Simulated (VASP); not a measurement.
H2Se: single point with PBE

H2Se, a slab with vacuum:

```xyz
3
Lattice="3.4622 0.0000 0.0000 -1.7311 2.9983 0.0000 0.0000 0.0000 17.4134" Properties=species:S:1:pos:R:3 pbc="T T T"
H     0.8655    2.4986    8.2071
H     0.8655    0.4997    9.2063
Se    2.5966    1.4992    8.7067
```

```json
{
  "Program": "VASP 6.6.1",
  "Task": "single point",
  "Functional": "PBE",
  "Potentials or basis": "VASP PAW PBE potentials, release 64 (H, Se)",
  "Cutoff": "400 eV",
  "k mesh": "10 × 10 × 1",
  "Occupations": "fermi-dirac, width 0.02 eV",
  "Spin": "no spin polarisation",
  "Dipole correction": "yes",
  "Further INCAR settings": "ALGO = Normal; EDIFF = 1e-06; NBANDS = 11; NELMDL = -8"
}
```

| Quantity | Value |
| --- | --- |
| Largest force | 0.003 eV/Å |
| Band gap on the k mesh | zero (bands 4 and 5 overlap by 1.37 eV) |

Forces in eV/Å, atoms in the order of the input:
```
H    0.000  0.000  0.003
H    0.000  0.000 -0.003
Se   0.000  0.000  0.000
```

Levels at points of the mesh, in eV from the Fermi level:
```
           k point  band 2  band 3  band 4  band 5  band 6  band 7
(0.00, 0.00, 0.00)   -3.49    0.53    0.53    0.74    3.12    4.53
(0.50, 0.00, 0.00)   -7.16   -1.20   -0.98   -0.85    5.77    7.47
```

It took 18 s on 1 thread of Intel Xeon 8481C (shared host), peak memory 0.24 GiB.
